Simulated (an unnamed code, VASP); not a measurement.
SrO in VASP and in the unnamed code

POSCAR

```
SrO
1.0
    0.0064245000      2.5698000000      2.5698000000
    2.5698000000      0.0064245000      2.5698000000
    2.5762245000      2.5762245000      0.0000000000
Sr O
1 1
Direct
    0.0000000000      0.0000000000      0.0000000000
    0.5000000000      0.5000000000      0.5000000000
```

File INCAR.step1:

```
SYSTEM = SrO
  ALGO = Normal
  EDIFF = 1E-4
  ENCUT = 520
  GGA = PE
  ISMEAR = 0
  LASPH = .TRUE.
  LCHARG = .FALSE.
  LREAL = .FALSE.
  LWAVE = .TRUE.
  NBANDS = 15
  NELM = 100
  PREC = Accurate
  SIGMA = 0.05
```

INCAR.step2

```
SYSTEM = SrO
  ALGO = Normal
  EDIFF = 1E-7
  ENCUT = 520
  ISIF = 2
  ISMEAR = 0
  ISTART = 1
  LASPH = .TRUE.
  LCHARG = .FALSE.
  LMIXTAU = .TRUE.
  LREAL = .FALSE.
  LWAVE = .FALSE.
  METAGGA = R2SCAN
  NBANDS = 15
  NELM = 100
  PREC = Accurate
  SIGMA = 0.05
```

Contents of KPOINTS:

```
k-points
0
G
  8 8 8
  0 0 0
```

Input for the unnamed code:

```yaml
crystal:
  lattice:
    - [0.0064245, 2.5698, 2.5698]
    - [2.5698, 0.0064245, 2.5698]
    - [2.5762245, 2.5762245, 0.0]
  atoms:
    - { symbol: Sr, position: [0.0, 0.0, 0.0] }
    - { symbol: O, position: [0.5, 0.5, 0.5] }
basis:
  ecutwfc: 500
kpoints:
  mp_grid: { grid: [8, 8, 8] }
hamiltonian:
  xc: r2scan
scf:
  occupations: { method: gaussian, width: 0.05 }
output:
  forces: true
  stress: true
  eigenvalues: true
```

Change from the starting cell: strain +0.0050 x Voigt [0, 0, 0, 0, 0, 1], atoms carried along.

Alike in both runs: task single point; functional r2SCAN; k mesh 8 × 8 × 8; occupations gaussian, width 0.05 eV; no spin polarisation.

|  | VASP | unnamed code |
| --- | --- | --- |
| version | VASP 6.6.1 | unnamed code |
| potentials or method | VASP PAW PBE potentials, release 64 (Sr_sv, O) | scalar-relativistic, plane waves, PAW |
| plane-wave cutoff (eV) | 520 | 500 |
| valence electrons in the cell | 16 | 16 |

VASP gave:

| Property | Result |
| --- | --- |
| gap on the k mesh at the Fermi level (eV) | 3.74 |
| least direct gap on the mesh (eV) | 3.82 |
| pressure (GPa) | 1.7 |
| traceless stress, the component that is largest in VASP (GPa) | -0.28 |

**Question.** What did the unnamed code give for the same quantities?

**Answer.** gap on the k mesh at the Fermi level (eV): 3.79; least direct gap on the mesh (eV): 3.86; pressure (GPa): 1.1; traceless stress, the component that is largest in VASP (GPa): -0.28.

VASP's potentials were made for PBE, not for r2SCAN.

Cost of the runs:

- unnamed code: 4.9 s of wall time on 1 thread of an Arm Neoverse V2, started by `dft run input.yaml --threads 1 --pin off --max-ram 2560MiB --backend cpu --events-out ev --progress --plain --runs-dir out`.

Each time is that of a single run on a host shared with other jobs, which can slow it. A run may also have computed things that aren't shown. The unnamed code was a development build.
